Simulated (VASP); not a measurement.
Input of a VASP 6.6.1 run:

Contents of INCAR:

```
SYSTEM = Nb2SnAs4
  PREC = Accurate
  ENCUT = 520
  EDIFF = 1E-7
  ISMEAR = -1
  SIGMA = 0.03
  LREAL = .False.
  LASPH = .True.
  NELM = 60
  ALGO = Normal
  ISIF = 2
  LWAVE = .False.
  LCHARG = .False.
  GGA = PS
  NBANDS = 39
```

The input KPOINTS:

```
Automatic mesh
0
Gamma
  4 4 4
  0 0 0
```

The input POSCAR:

```
Nb2SnAs4
1.0
    5.6162424694      0.0000000000      0.0000000000
    0.0000000000      5.6162424694      0.0000000000
    0.0000000000      0.0000000000      5.2214033645
Nb Sn As
2 1 4
Direct
    0.0000000000      0.5000000000      0.0000000000
    0.5000000000      0.0000000000      0.0000000000
    0.0000000000      0.0000000000      0.0000000000
    0.2915770527      0.7084229473      0.2999724614
    0.7084229473      0.7084229473      0.7000275386
    0.2915770527      0.2915770527      0.7000275386
    0.7084229473      0.2915770527      0.2999724614
```

Potentials or basis: VASP PAW PBE potentials, release 64 (Nb_sv, Sn_d, As).

Launch:

```console
$ cat potpaw_PBE.64/Nb_sv/POTCAR potpaw_PBE.64/Sn_d/POTCAR potpaw_PBE.64/As/POTCAR > POTCAR
$ mpirun -np 1 vasp_std > vasp.out
```

**Question.** Predict the largest force.

**Answer.** 0.015 eV/Å.

**Question.** What does it give for the pressure?

**Answer.** 0.0 GPa.

Forces in eV/Å, atoms in the order of the input:
```
Nb   0.000  0.000  0.000
Nb   0.000  0.000  0.000
Sn   0.000  0.000  0.000
As   0.006 -0.006  0.012
As  -0.006 -0.006 -0.012
As   0.006  0.006 -0.012
As  -0.006  0.006  0.012
```

Caveat: the PAW data sets were made with another functional, which shifts forces and pressure a little.

The PBEsol single point behind this (7 atoms in its input) needed 77 s of wall time on one MPI rank of Intel Xeon 6975P-C (Granite Rapids). The host was shared with other jobs, which can slow a run.
